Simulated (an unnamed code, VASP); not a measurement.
**One calculation of MgSe, two programs**

```xyz
4
Lattice="4.2195 0.0000 0.0000 -2.1097 3.6542 0.0000 0.0000 0.0000 6.7508" Properties=species:S:1:pos:R:3 pbc="T T T"
Mg    2.1097    1.2181    3.3555
Mg    0.0000    2.4361    6.7309
Se    2.1097    1.2181    5.9268
Se    0.0000    2.4361    2.5514
```

Change from the starting cell: z stretched by -0.5 %, x and y held, PAW files.

Alike in both runs: functional PBEsol; k mesh 6 × 6 × 4; no spin polarisation.

The unnamed code relaxed the structure, and its values are those at the end. VASP's run is a single point on that final structure, the one shown.

|  | VASP | unnamed code |
| --- | --- | --- |
| version | VASP 6.6.1 | unnamed code |
| potentials or method | VASP PAW PBE potentials, release 64 (Mg, Se) | PAW with the unnamed code's default frozen-core files, scalar-relativistic |
| plane-wave cutoff (eV) | 600 | 420 |
| occupations | gaussian, width 0.01 eV | fixed |
| valence electrons in the cell | 16 | 52 |

```csv
,VASP,unnamed code,unnamed code less VASP
gap on the k mesh at the Fermi level (eV),2.52,2.52,-0.003
pressure (GPa),0.2,0.2,-0.01
```

VASP's potentials were made for PBE, not for PBEsol. VASP's potentials hold 16 valence electrons a cell and the unnamed code's 52, so a difference there can come from the potentials and not from the codes.

Cost of the runs:

- unnamed code: 9.2 s of wall time on 2 threads of an Intel Xeon Platinum 8488C (Sapphire Rapids), started by `dft run input.yaml --threads 2 --pin off --max-ram 6144MiB --backend cpu --events-out ev --progress --plain --runs-dir out`.

Each run was timed once on a shared host, so it is rough. The unnamed code's time covers its whole relaxation, of 3 steps. The unnamed code was a development build. These times show the scale of the cost.
